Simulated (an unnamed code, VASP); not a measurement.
## La3Si2O: VASP beside the unnamed code

```
CELL_PARAMETERS angstrom
7.17151 -3.73499 0.00000
7.17151 3.73499 0.00000
0.00000 0.00000 4.38508
ATOMIC_POSITIONS crystal
La 0.00000 0.50000 0.00000
La 0.50000 0.00000 0.00000
La 0.50000 0.50000 0.00000
Si 0.66415 0.66415 0.50000
Si 0.33585 0.33585 0.50000
O 0.50000 0.50000 0.50000
```

Alike in both runs: functional PBE; k mesh 4 × 4 × 4; occupations gaussian, width 0.1 eV; no spin polarisation.

The unnamed code relaxed the structure, and its values are those at the end. VASP's run is a single point on that final structure, the one shown.

|  | VASP | unnamed code |
| --- | --- | --- |
| version | VASP 6.6.1 | unnamed code |
| potentials or method | VASP PAW PBE potentials, release 64 (La, Si, O) | scalar-relativistic, plane waves, PAW |
| plane-wave cutoff (eV) | 520 | 420 |
| valence electrons in the cell | 47 | 47 |

The unnamed code gave:

- gap on the k mesh at the Fermi level (eV): none
- pressure (GPa): 0.1
- rms of the force components (eV/Å): 0.003

**Question.** What did VASP give for the same quantities?

**Answer.** gap on the k mesh at the Fermi level (eV): none; pressure (GPa): 0.0; rms of the force components (eV/Å): 0.004.

A gap of «none» marks a metal or a gap that the smearing closes.

Spin-orbit coupling is off throughout.

How long it took:

|  | VASP | unnamed code |
| --- | --- | --- |
| wall time | not given | 6.2 min |
| run on | 1 core | 1 thread |
| processor | Intel Xeon 6975P-C (Granite Rapids) | Arm Neoverse V1 |
| launch command | `mpirun -np 1 vasp_std > vasp.out` | `dft run input.yaml --threads 1 --pin off --max-ram 2560MiB --backend cpu --events-out ev --progress --plain --runs-dir out` |

Each time is that of a single run on a host shared with other jobs, which can slow it. The unnamed code's time covers its whole relaxation, of 29 steps. The unnamed code was a development build.
